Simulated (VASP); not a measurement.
# Br (R-3m) in VASP: a series of runs

The runs below take Br through single point, relaxation of cell and atoms, with PBE.

Program: VASP 6.6.1. These are calculated values, not measurements. Logs are shortened: lines on timing, memory, paths and dates and some standing lists are left out, and cuts for length are marked.

## 1. The cell of the first run

Symmetry: R-3m, No. 166, trigonal system. Conventional cell: a = 6.408 Å, b = 6.408 Å, c = 11.901 Å, α = 90.00°, β = 90.00°, γ = 120.00°. Br (site symmetry 3m) has 1 Br at 2.20 Å within 2.9 Å. Br (site symmetry -3m) has 14 Br at 3.71 to 4.20 Å within 4.9 Å. Within 2.9 Å of Br (site symmetry -3m) lie 2 Br at 2.20 Å.

The cell was generated, and may not be a known phase.

## 2. Single point, PBE

File INCAR:

```
SYSTEM = Br
PREC = Accurate
ENCUT = 520
EDIFF = 1E-6
ISMEAR = 0
SIGMA = 0.1
LREAL = .FALSE.
LASPH = .TRUE.
NELM = 80
ALGO = Normal
ISIF = 2
LWAVE = .FALSE.
LCHARG = .TRUE.
GGA = PE
LELF = .TRUE.
LVHAR = .TRUE.
NBANDS = 22
```

File KPOINTS:

```
Automatic mesh
0
G
  3 3 3
  0 0 0
```

File POSCAR:

```
Br
1.0
    3.2038498000      1.8497435400      3.9669603300
   -3.2038498000      1.8497435400      3.9669603300
    0.0000000000     -3.6994870900      3.9669603300
Br
4
Direct
    0.1847729300      0.1847729300      0.1847729300
    0.8152270700      0.8152270700      0.8152270700
    0.5000000000      0.5000000000      0.5000000000
    0.0000000000      0.0000000000      0.0000000000
```

Potentials or basis: VASP PAW PBE potentials, release 64 (Br).

Run with:

```console
> cat potpaw_PBE.64/Br/POTCAR > POTCAR
> mpirun -np 1 vasp_std > vasp.out
```

OUTCAR:

```text
SYSTEM = Br
   PREC = Accurate
   ENCUT = 520
   EDIFF = 1E-6
   ISMEAR = 0
   LREAL = .FALSE.
   LASPH = .TRUE.
   NELM = 80
   ISIF = 2
   GGA = PE

 ion  position               nearest neighbor table
   1  0.185  0.185  0.185-   4 2.20
   2  0.815  0.815  0.815-   4 2.20
   3  0.500  0.500  0.500-
   4  0.000  0.000  0.000-   1 2.20   2 2.20

  LATTYP: Found a trigonal (rhomboedric) cell.
 ALAT       =     5.4242952505
 COS(alpha) =     0.3022695932

  Lattice vectors:

 A1 = (   3.2038498000,   1.8497435400,   3.9669603300)
 A2 = (  -3.2038498000,   1.8497435400,   3.9669603300)
 A3 = (   0.0000000000,  -3.6994870900,   3.9669603300)

Analysis of symmetry for initial positions (statically):
=====================================================================
 Subroutine PRICEL returns:
 Original cell was already a primitive cell.

 Routine SETGRP: Setting up the symmetry group for a
 trigonal (rhombohedral) supercell.

 Subroutine GETGRP returns: Found 12 space group operations
 (whereof 12 operations were pure point group operations)
 out of a pool of 12 trial point group operations.

The static configuration has the point symmetry D_3d.

Analysis of symmetry for dynamics (positions and initial velocities):
=====================================================================
 Subroutine PRICEL returns:
 Original cell was already a primitive cell.

 Routine SETGRP: Setting up the symmetry group for a
 trigonal (rhombohedral) supercell.

 Subroutine GETGRP returns: Found 12 space group operations
 (whereof 12 operations were pure point group operations)
 out of a pool of 12 trial point group operations.

The dynamic configuration has the point symmetry D_3d.

 Subroutine INISYM returns: Found 12 space group operations
 (whereof 12 operations are pure point group operations),
 and found     1 'primitive' translations

----------------------------------------------------------------------------------------

                                     Primitive cell

  volume of cell :     141.0564

  direct lattice vectors                    reciprocal lattice vectors
     3.203849800  1.849743540  3.966960330     0.156062247  0.090102581  0.084027393
    -3.203849800  1.849743540  3.966960330    -0.156062247  0.090102581  0.084027393
     0.000000000 -3.699487090  3.966960330     0.000000000 -0.180205161  0.084027393

  length of vectors
     5.424295250  5.424295250  5.424295253     0.198832851  0.198832851  0.198832851

  position of ions in fractional coordinates (direct lattice)
     0.184772930  0.184772930  0.184772930
     0.815227070  0.815227070  0.815227070
     0.500000000  0.500000000  0.500000000
     0.000000000  0.000000000  0.000000000

  ion indices of the primitive-cell ions
   primitive index   ion index
                 1           1
                 2           2
                 3           3
                 4           4

----------------------------------------------------------------------------------------

 KPOINTS: Automatic mesh

Automatic generation of k-mesh.
 Grid dimensions read from file:
 generate k-points for:    3    3    3

 Generating k-lattice:

  Cartesian coordinates                     Fractional coordinates (reciprocal lattice)
     0.052020749  0.030034194  0.028009131     0.333333333  0.000000000  0.000000000
    -0.052020749  0.030034194  0.028009131     0.000000000  0.333333333  0.000000000
     0.000000000 -0.060068387  0.028009131     0.000000000  0.000000000  0.333333333

  Length of vectors
     0.066277617  0.066277617  0.066277617

  Shift w.r.t. Gamma in fractional coordinates (k-lattice)
     0.000000000  0.000000000  0.000000000

 Subroutine IBZKPT returns following result:
 ===========================================

 Found      6 irreducible k-points:

 Following reciprocal coordinates:
            Coordinates               Weight
  0.000000  0.000000  0.000000      1.000000
  0.333333  0.000000  0.000000      6.000000
  0.333333  0.333333  0.000000      6.000000
 -0.333333  0.333333  0.000000      6.000000
  0.333333  0.333333  0.333333      2.000000
 -0.333333  0.333333  0.333333      6.000000
   k-points           NKPTS =      6   k-points in BZ     NKDIM =      6   number of bands    NBANDS=     22
   number of dos      NEDOS =    301   number of ions     NIONS =      4
   total plane-waves  NPLWV =  64000
   dimension x,y,z NGX =    40 NGY =   40 NGZ =   40
   dimension x,y,z NGXF=    80 NGYF=   80 NGZF=   80
   ions per type =               4
   NGX,Y,Z   is equivalent  to a cutoff of  12.26, 12.26, 12.26 a.u.
   NGXF,Y,Z  is equivalent  to a cutoff of  24.52, 24.52, 24.52 a.u.
 SYSTEM =  Br
   PREC   = accura    normal or accurate (medium, high low for compatibility)
   ISTART =      0    job   : 0-new  1-cont  2-samecut
   ICHARG =      2    charge: 1-file 2-atom 10-const
   ISPIN  =      1    spin polarized calculation?
   LNONCOLLINEAR =      F non collinear calculations
   LSORBIT =      F    spin-orbit coupling
   LASPH  =      T    aspherical Exc in radial PAW
   ENCUT  =  520.0 eV  38.22 Ry    6.18 a.u.  10.09 10.09 10.09*2*pi/ulx,y,z
   NELM   =     80;   NELMIN=  2; NELMDL= -5     # of ELM steps
   EDIFF  = 0.1E-05   stopping-criterion for ELM
   LREAL  =      F    real-space projection
   EDIFFG = 0.1E-04   stopping-criterion for IOM
   NSW    =      0    number of steps for IOM
   IBRION =     -1    ionic relax: 0-MD 1-quasi-New 2-CG
   NFREE  =      0    steps in history (QN), initial steepest desc. (CG)
   ISIF   =      2    stress and relaxation
   ISYM   =      2    0-nonsym 1-usesym 2-fastsym
   POTIM  = 0.5000    time-step for ionic-motion
   TEBEG  =    0.0;   TEEND  =   0.0 temperature during run
   PSTRESS=    0.0 pullay stress
   NELECT =      28.0000    total number of electrons
   NUPDOWN=      -1.0000    fix difference up-down
   EMIN   =  10.00;   EMAX   =-10.00  energy-range for DOS
   EFERMI =   0.00;   METHOD = LEGACY
   ISMEAR =     0;   SIGMA  =   0.10  broadening in eV -4-tet -1-fermi 0-gaus
   EFERMI_NEDOS =   21; number of points for ismear=-14 and -15
   IALGO  =     38    algorithm
   IMIX   =      4    mixing-type and parameters
     AMIX     =   0.40;   BMIX     =  1.00
     AMIX_MAG =   1.60;   BMIX_MAG =  1.00
  volume/ion in A,a.u.               =      35.26       237.97
  Fermi-wavevector in a.u.,A,eV,Ry     =   0.954985  1.804660 12.408466  0.911996
  Thomas-Fermi vector in A             =   2.083782
   LORBIT       =      0    0 simple, 1 ext, 2 COOP (PROOUT), +10 PAW based schemes
   GGA     = PE    functional components
   LHFCALC =     F    Hartree Fock is set to
   AEXX    =    0.0000 exact exchange contribution
   IVDW    =     0    specifies the selected vdW correction
   LEPSILON=     F    determine dielectric tensor
   LRPA    =     F    only Hartree local field effects (RPA)
 non-spin polarized calculation
 Gauss-broadening in eV      SIGMA  =   0.10
  energy-cutoff  :      520.00
  volume of cell :      141.06
 maximum number of plane-waves:      3820
   NGX = 21   NGY = 21   NGZ = 21

 number of electron      27.9999992 magnetization

 Free energy of the ion-electron system (eV)
  ---------------------------------------------------
  ext. energy  EPLUGINS =         0.00000000
  ---------------------------------------------------
  free energy    TOTEN  =        -3.90845924 eV

  energy without entropy =       -3.85660750  energy(sigma->0) =       -3.88253337

 E-fermi :  -0.6091     XC(G=0):  -7.6691

 val. band max:       -0.6127710640   @ k =  -0.3333   0.3333   0.0000
 cond. band min:      -0.5716905372   @ k =  -0.3333   0.3333   0.3333
 fundamental gap:      0.0410805268
 Fermi energy:        -0.6091110126

 k-point     1 :       0.0000    0.0000    0.0000
  band No.  band energies     occupation
      1     -17.7626      2.00000
      2     -15.3422      2.00000
      3     -13.4579      2.00000
      4     -12.8990      2.00000
      5      -6.6301      2.00000
      6      -4.0100      2.00000
[... 14 lines left out ...]
     21       9.8752      0.00000
     22       9.8752      0.00000

 k-point     2 :       0.3333    0.0000    0.0000
  band No.  band energies     occupation
      1     -17.7220      2.00000
      2     -15.4188      2.00000
      3     -13.4011      2.00000
      4     -12.9578      2.00000
      5      -6.6051      2.00000
      6      -4.3639      2.00000
[... 14 lines left out ...]
     21       8.6497      0.00000
     22       9.2140      0.00000

 k-point     3 :       0.3333    0.3333    0.0000
  band No.  band energies     occupation
      1     -17.6849      2.00000
      2     -15.4869      2.00000
      3     -13.3776      2.00000
      4     -12.9720      2.00000
      5      -6.5748      2.00000
      6      -4.7039      2.00000
[... 14 lines left out ...]
     21       8.6620      0.00000
     22       9.3965      0.00000

 k-point     4 :      -0.3333    0.3333    0.0000
  band No.  band energies     occupation
      1     -17.6832      2.00000
      2     -15.4833      2.00000
      3     -13.3962      2.00000
      4     -12.9674      2.00000
      5      -6.5730      2.00000
      6      -4.5679      2.00000
[... 14 lines left out ...]
     21       8.4206      0.00000
     22       9.0206      0.00000

 k-point     5 :       0.3333    0.3333    0.3333
  band No.  band energies     occupation
      1     -17.6494      2.00000
      2     -15.5569      2.00000
      3     -13.3565      2.00000
      4     -12.9670      2.00000
      5      -6.5340      2.00000
      6      -4.5125      2.00000
[... 14 lines left out ...]
     21       9.0136      0.00000
     22       9.0136      0.00000

 k-point     6 :      -0.3333    0.3333    0.3333
  band No.  band energies     occupation
      1     -17.6466      2.00000
      2     -15.5491      2.00000
      3     -13.3795      2.00000
      4     -12.9739      2.00000
      5      -6.4945      2.00000
      6      -4.5887      2.00000
[... 14 lines left out ...]
     21       8.4289      0.00000
     22       8.5628      0.00000

------------------------ aborting loop because EDIFF is reached ----------------------------------------

  FORCE on cell =-STRESS in cart. coord.  units (eV):
  Direction    XX          YY          ZZ          XY          YZ          ZX
  --------------------------------------------------------------------------------------
  -------------------------------------------------------------------------------------
  Total       -0.4121364     -0.4121364     20.6808244      0.0000000     -0.0000000      0.0000000
  in kB       -4.6812169     -4.6812169    234.9014263      0.0000000     -0.0000002      0.0000000
  external PRESSURE =      75.1796641 kB  Pullay stress =       0.0000000 kB

 VOLUME and BASIS-vectors are now :
 -----------------------------------------------------------------------------
  energy-cutoff  :      520.00
  volume of cell :      141.06
      direct lattice vectors                 reciprocal lattice vectors
     3.203849800  1.849743540  3.966960330     0.156062247  0.090102581  0.084027393
    -3.203849800  1.849743540  3.966960330    -0.156062247  0.090102581  0.084027393
     0.000000000 -3.699487090  3.966960330     0.000000000 -0.180205161  0.084027393

 POSITION                                       TOTAL-FORCE (eV/Angst)
 -----------------------------------------------------------------------------------
      0.00000     -0.00000      2.19896         0.000000     -0.000000      4.608470
      0.00000     -0.00000      9.70192         0.000000      0.000000     -4.608470
      0.00000     -0.00000      5.95044        -0.000000      0.000000      0.000000
      0.00000      0.00000      0.00000         0.000000      0.000000      0.000000
 -----------------------------------------------------------------------------------
    total drift:                                0.000000     -0.000000      0.000000

  FREE ENERGIE OF THE ION-ELECTRON SYSTEM (eV)
  ---------------------------------------------------
  free  energy   TOTEN  =        -3.9084592420 eV

  energy  without entropy=       -3.8566074996  energy(sigma->0) =       -3.88253337
```

It took 47 s on 1 thread of Intel Xeon 8259CL, shared host; peak memory 0.23 GiB.

What came out:

```yaml
Free_energy: -3.9085 eV
Pressure: 7.5 GPa
Largest_force: 4.608 eV/Å
Band_gap_on_the_k_mesh: zero (bands 14 and 15 overlap by 0.22 eV)
```

Forces in eV/Å, atoms in the order of the input:
```
Br   0.000  0.000  4.608
Br   0.000  0.000 -4.608
Br   0.000  0.000  0.000
Br   0.000  0.000  0.000
```

Caveat: the k points lie up to 0.42 Å⁻¹ apart; forces of over 1 eV/Å act on the atoms, so gaps and moduli don't describe the material at rest.

## 3. Single point, PBE

This run uses another cell than the first one, of 39.26 Å³/atom.

File INCAR:

```
SYSTEM = Br
PREC = Accurate ; ENCUT = 520
EDIFF = 1E-6 ; ISMEAR = 0
SIGMA = 0.1 ; LREAL = .False.
LASPH = .True. ; NELM = 60
ALGO = Normal ; ISIF = 2
LWAVE = .False. ; LCHARG = .False.
GGA = PE ; NBANDS = 22
```

File KPOINTS:

```
Automatic mesh
0
Gamma
  3 3 3
  0 0 0
```

File POSCAR:

```
Br
1.0
    2.8539478557      1.6477275604      5.5651106315
   -2.8539478557      1.6477275604      5.5651106315
    0.0000000000     -3.2954551278      5.5651106294
Br
4
Direct
    0.1511154192      0.1511154192      0.1511154192
    0.8488845808      0.8488845808      0.8488845808
    0.5000000000      0.5000000000      0.5000000000
    0.0000000000      0.0000000000      0.0000000000
```

Potentials or basis: VASP PAW PBE potentials, release 64 (Br).

Run with:

```console
> cat potpaw_PBE.64/Br/POTCAR > POTCAR
> mpirun -np 1 vasp_std > vasp.out
```

OUTCAR:

```text
SYSTEM = Br
   PREC = Accurate
   ENCUT = 520
   EDIFF = 1E-6
   ISMEAR = 0
   LREAL = .False.
   LASPH = .True.
   NELM = 60
   ISIF = 2
   GGA = PE

 ion  position               nearest neighbor table
   1  0.151  0.151  0.151-   4 2.52
   2  0.849  0.849  0.849-   4 2.52
   3  0.500  0.500  0.500-
   4  0.000  0.000  0.000-   1 2.52   2 2.52

  LATTYP: Found a trigonal (rhomboedric) cell.
 ALAT       =     6.4676487859
 COS(alpha) =     0.6105701773

  Lattice vectors:

 A1 = (   2.8539478557,   1.6477275604,   5.5651106315)
 A2 = (  -2.8539478557,   1.6477275604,   5.5651106315)
 A3 = (   0.0000000000,  -3.2954551278,   5.5651106294)

Analysis of symmetry for initial positions (statically):
=====================================================================
 Subroutine PRICEL returns:
 Original cell was already a primitive cell.

 Routine SETGRP: Setting up the symmetry group for a
 trigonal (rhombohedral) supercell.

 Subroutine GETGRP returns: Found 12 space group operations
[... 146 lines left out ...]
  free energy    TOTEN  =        -5.47186237 eV

  energy without entropy =       -5.43822297  energy(sigma->0) =       -5.45504267

 E-fermi :  -0.9492     XC(G=0):  -7.1162

 val. band max:       -0.9957184330   @ k =  -0.3333   0.3333   0.0000
 cond. band min:      -0.9420769682   @ k =  -0.3333   0.3333   0.0000
 fundamental gap:      0.0536414648
 Fermi energy:        -0.9492321313

 k-point     1 :       0.0000    0.0000    0.0000
  band No.  band energies     occupation
      1     -16.7377      2.00000
      2     -15.1431      2.00000
      3     -14.7275      2.00000
      4     -13.9925      2.00000
      5      -6.1337      2.00000
      6      -3.9460      2.00000
[... 139 lines left out ...]
     21       8.2064      0.00000
     22       8.4520      0.00000

------------------------ aborting loop because EDIFF is reached ----------------------------------------

  FORCE on cell =-STRESS in cart. coord.  units (eV):
  Direction    XX          YY          ZZ          XY          YZ          ZX
  --------------------------------------------------------------------------------------
  -------------------------------------------------------------------------------------
  Total       -0.0053644     -0.0053644      0.0509259     -0.0000000     -0.0000000      0.0000000
  in kB       -0.0547361     -0.0547361      0.5196280     -0.0000000     -0.0000000      0.0000000
  external PRESSURE =       0.1367186 kB  Pullay stress =       0.0000000 kB

 VOLUME and BASIS-vectors are now :
 -----------------------------------------------------------------------------
  energy-cutoff  :      520.00
  volume of cell :      157.02
      direct lattice vectors                 reciprocal lattice vectors
     2.853947856  1.647727560  5.565110631     0.175195913  0.101149407  0.059896982
    -2.853947856  1.647727560  5.565110631    -0.175195913  0.101149407  0.059896982
     0.000000000 -3.295455128  5.565110629     0.000000000 -0.202298815  0.059896982

 POSITION                                       TOTAL-FORCE (eV/Angst)
 -----------------------------------------------------------------------------------
      0.00000     -0.00000      2.52292         0.000000     -0.000000      0.002283
      0.00000     -0.00000     14.17241         0.000000      0.000000     -0.002283
      0.00000     -0.00000      8.34767        -0.000000     -0.000000      0.000000
      0.00000      0.00000      0.00000         0.000000     -0.000000     -0.000000
 -----------------------------------------------------------------------------------
    total drift:                                0.000000      0.000000     -0.000000

  FREE ENERGIE OF THE ION-ELECTRON SYSTEM (eV)
  ---------------------------------------------------
  free  energy   TOTEN  =        -5.4718623734 eV

  energy  without entropy=       -5.4382229711  energy(sigma->0) =       -5.45504267
```

OSZICAR:

```text
N       E                     dE             d eps       ncg     rms          rms(c)
DAV:   1     0.182746910327E+03    0.18275E+03   -0.11019E+04   264   0.104E+03
DAV:   2     0.108183917669E+02   -0.17193E+03   -0.16669E+03   378   0.181E+02
DAV:   3    -0.552640999967E+01   -0.16345E+02   -0.16258E+02   344   0.617E+01
DAV:   4    -0.572105877571E+01   -0.19465E+00   -0.19457E+00   314   0.819E+00
DAV:   5    -0.572313252574E+01   -0.20738E-02   -0.20734E-02   332   0.853E-01    0.103E+01
DAV:   6    -0.553472258992E+01    0.18841E+00   -0.11921E+00   346   0.377E+00    0.668E+00
DAV:   7    -0.549276585887E+01    0.41957E-01   -0.51103E-01   358   0.241E+00    0.342E+00
DAV:   8    -0.547215705969E+01    0.20609E-01   -0.12348E-01   312   0.165E+00    0.364E-01
DAV:   9    -0.547198942574E+01    0.16763E-03   -0.11787E-02   324   0.504E-01    0.142E-01
DAV:  10    -0.547179049190E+01    0.19893E-03   -0.10744E-03   318   0.170E-01    0.669E-02
DAV:  11    -0.547184561604E+01   -0.55124E-04   -0.19093E-04   330   0.734E-02    0.214E-02
DAV:  12    -0.547186207849E+01   -0.16462E-04   -0.14843E-05   326   0.228E-02    0.112E-02
DAV:  13    -0.547186237344E+01   -0.29495E-06   -0.30275E-06   298   0.872E-03
   1 F= -.54718624E+01 E0= -.54550427E+01  d E =-.336394E-01
```

It took 58 s on 1 thread of Intel Xeon 8259CL, shared host; peak memory 0.31 GiB.

Results:

```yaml
Free_energy: -5.4719 eV
Pressure: 0.0 GPa
Band_gap_on_the_k_mesh: zero (bands 14 and 15 overlap by 0.68 eV)
```

Forces on the atoms (eV/Å):
```
Br   0.000  0.000  0.002
Br   0.000  0.000 -0.002
Br   0.000  0.000  0.000
Br   0.000  0.000  0.000
```

Levels at points of the mesh, in eV from the Fermi level:
| k point | band 11 | band 12 | band 13 | band 14 | band 15 | band 16 | band 17 | band 18 |
| --- | --- | --- | --- | --- | --- | --- | --- | --- |
| (0.00, 0.00, 0.00) | -1.61 | -1.58 | -1.01 | 0.69 | 0.69 | 1.82 | 5.32 | 7.72 |

Caveat: the k points lie up to 0.44 Å⁻¹ apart, too coarse for converged energies and pressures of a metal.

(Part 1 of 2 ends here.)

The gap in the log of VASP goes by the Fermi energy; the results here count the filled bands.